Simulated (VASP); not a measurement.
The system is GaHgP2.

```
CELL_PARAMETERS angstrom
3.73875 0.00000 0.00000
-1.86938 3.23785 0.00000
0.00000 0.00000 5.79507
ATOMIC_POSITIONS crystal
Ga 0.00000 0.00000 0.00000
Hg 0.00000 0.00000 0.50000
P 0.33333 0.66667 0.25000
P 0.66667 0.33333 0.75000
```

```yaml
Program: VASP 6.6.1
Task: relaxation of cell and atoms
Functional: PBE
Potentials_or_basis: VASP PAW PBE potentials, release 64 (Ga_d, Hg, P)
Cutoff: 500 eV
k_mesh: 6 × 6 × 4
Occupations: gaussian, width 0.1 eV
Spin: no spin polarisation
```

At the start: pressure 12.6 GPa; volume 17.54 Å³/atom.

**Question.** How do energy, volume and symmetry change on relaxing?

**Answer.** Over 11 steps the energy falls by 174.8 meV/atom and the volume is 19.35 Å³/atom (+10.3 %); space group P-3m1 (No. 164, to 0.1 Å) before and after.

Step by step:
| step | energy change (eV) | largest force (eV/Å) | pressure (GPa) | volume (Å³) |
| --- | --- | --- | --- | --- |
| 1 | 0.0000 | 1.3387 | 12.62 | 70.15 |
| 2 | -0.3781 | 0.5078 | -5.04 | 85.08 |
| 3 | -0.4411 | 0.6587 | -1.49 | 80.27 |
| 4 | -0.5231 | 0.5511 | -1.08 | 79.27 |
| 5 | -0.6540 | 0.1580 | 0.91 | 76.61 |
| 6 | -0.3895 | 1.0907 | 10.08 | 70.83 |
| 7 | -0.6701 | 0.0709 | 1.91 | 75.68 |
| 8 | -0.6935 | 0.0481 | -1.30 | 78.71 |
| 9 | -0.6961 | 0.0029 | -0.54 | 77.90 |
| 10 | -0.6961 | 0.0073 | -0.61 | 77.97 |
| 11 | -0.6991 | 0.0288 | -0.10 | 77.39 |

Final structure:
```xyz
4
Lattice="3.6155 0.0000 0.0000 -1.8077 3.1311 0.0000 0.0000 0.0000 6.8367" Properties=species:S:1:pos:R:3 pbc="T T T"
Ga    0.0000    0.0000    0.0000
Hg    0.0000    0.0000    3.4184
P     0.0000    2.0874    1.4572
P     1.8077    1.0437    5.3795
```

Caveat: a cell axis changed by over 15 % at a fixed basis, so the end point is rough; an odd number of electrons without spin polarisation forces a metal; a magnetic or distorted state may lie lower.

The PBE cell relaxation behind this (4 atoms in its input) took 3.4 min of wall time on one MPI rank of Intel Xeon 8481C. Launch command: `mpirun -np 1 vasp_std > vasp.out`. The host was shared, so the time is rough.
